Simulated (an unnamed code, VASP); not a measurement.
One calculation of SiC, two programs

```
CELL_PARAMETERS angstrom
0.00000 2.17900 2.17900
2.17900 0.00000 2.17900
2.17900 2.17900 0.00000
ATOMIC_POSITIONS crystal
Si 0.00000 0.00000 0.00000
C 0.75000 0.75000 0.75000
```

Alike in both runs: task single point; functional b88 exchange, pbe correlation; k mesh 10 × 10 × 10; occupations fermi-dirac, width 0.05 eV; no spin polarisation.

|  | VASP | unnamed code |
| --- | --- | --- |
| version | VASP 6.6.1 | unnamed code |
| potentials or method | VASP PAW PBE potentials, release 64 (Si, C) | unnamed-code PAW |
| plane-wave cutoff (eV) | 600 | 420 |
| valence electrons in the cell | 8 | 8 |

The unnamed code gave:

```
gap on the k mesh at the Fermi level (eV) : 1.37
least direct gap on the mesh (eV)         : 4.55
pressure (GPa)                            : 3.4
```

Q: Estimate VASP's values.

A: gap on the k mesh at the Fermi level (eV): 1.36; least direct gap on the mesh (eV): 4.54; pressure (GPa): 3.2.

VASP's potentials were made for PBE, not for b88 exchange, pbe correlation.

How long it took:

|  | VASP | unnamed code |
| --- | --- | --- |
| wall time | not given | 0.57 s |
| run on | 1 core | 2 threads |
| processor | Intel Xeon Platinum 8259CL (Skylake/Cascade Lake) | AMD EPYC 7B13 (Zen 3) |
| launch command | `mpirun -np 1 vasp_std > vasp.out` | `dft run input.yaml --threads 2 --pin off --max-ram 5120MiB --backend cpu --events-out ev --progress --plain --runs-dir out` |

Each time is that of a single run on a host shared with other jobs, which can slow it. A run may also have computed things that aren't shown. The unnamed code was a development build.
